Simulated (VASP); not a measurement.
Input of a VASP 6.6.1 run:

INCAR

```
PREC     = Accurate       # precision mode
ENCUT    = 450            # plane-wave cutoff, eV
EDIFF    = 1E-7           # SCF threshold, eV
ISMEAR   = 0              # smearing method
SIGMA    = 0.04           # smearing width, eV
LREAL    = False          # projectors in reciprocal space
LASPH    = True           # aspherical terms in the spheres
NELM     = 120            # most SCF steps
ALGO     = Normal         # electronic algorithm
ISIF     = 2              # what is computed and relaxed
LWAVE    = False          # write WAVECAR
LCHARG   = False          # write CHGCAR
LDIPOL   = True         
IDIPOL   = 3            
DIPOL    = 0.5 0.5 0.514
GGA      = PS             # functional
IVDW     = 13             # dispersion correction
IBRION   = 2              # ionic algorithm
NSW      = 90             # ionic steps
EDIFFG   = -0.006         # ionic threshold
GGA_COMPAT= False        
NELMIN   = 4            
NELMDL   = -8
```

Contents of KPOINTS:

```
regular mesh
0
Gamma
  12 12 1
```

File POSCAR:

```
BMoPSeS
1.0
    3.1904863479      0.0000000000      0.0000000000
   -1.5952431739      2.7630422195      0.0000000000
    0.0000000000      0.0000000000     21.4000000000
S Mo Se B P
1 1 1 1 1
Selective dynamics
Direct
    0.6666670000      0.3333330000      0.3504672897  F F T
    0.3333330000      0.6666670000      0.4219626168  T T T
    0.6666670000      0.3333330000      0.5000000000  T T T
    0.3333330000      0.6666670000      0.6495327103  F F T
    0.0000000000      0.0000000000      0.6495327103  T T T
```

Potentials or basis: VASP PAW PBE potentials, release 64 (S, Mo_sv, Se, B, P).

Run with:

```sh
$ cat potpaw_PBE.64/S/POTCAR potpaw_PBE.64/Mo_sv/POTCAR potpaw_PBE.64/Se/POTCAR potpaw_PBE.64/B/POTCAR potpaw_PBE.64/P/POTCAR > POTCAR
$ mpirun -np 1 vasp_std > vasp.out
```

Question: Estimate the energy gained by relaxing.

Answer: 1.9 meV/atom.

Question: Predict the band gap on the k mesh.

Answer: 0.55 eV.

Question: Estimate the dispersion energy per atom.

Answer: -0.178 eV.

Final structure:
```
S Mo Se B P
1.0
     3.19049    0.00000    0.00000
    -1.59524    2.76304    0.00000
     0.00000    0.00000   21.40000
S Mo Se B P
1 1 1 1 1
Cartesian
  1.5952 0.9210 7.4908
  0.0000 1.8420 9.0173
  1.5952 0.9210 10.7203
  0.0000 1.8420 13.9131
  0.0000 0.0000 13.8886
```

The PBEsol+D4 relaxation behind this (5 atoms in its input) took 6.9 min (wall time) on one MPI rank of AMD EPYC 7R13 (Zen 3). The host was shared with other jobs.
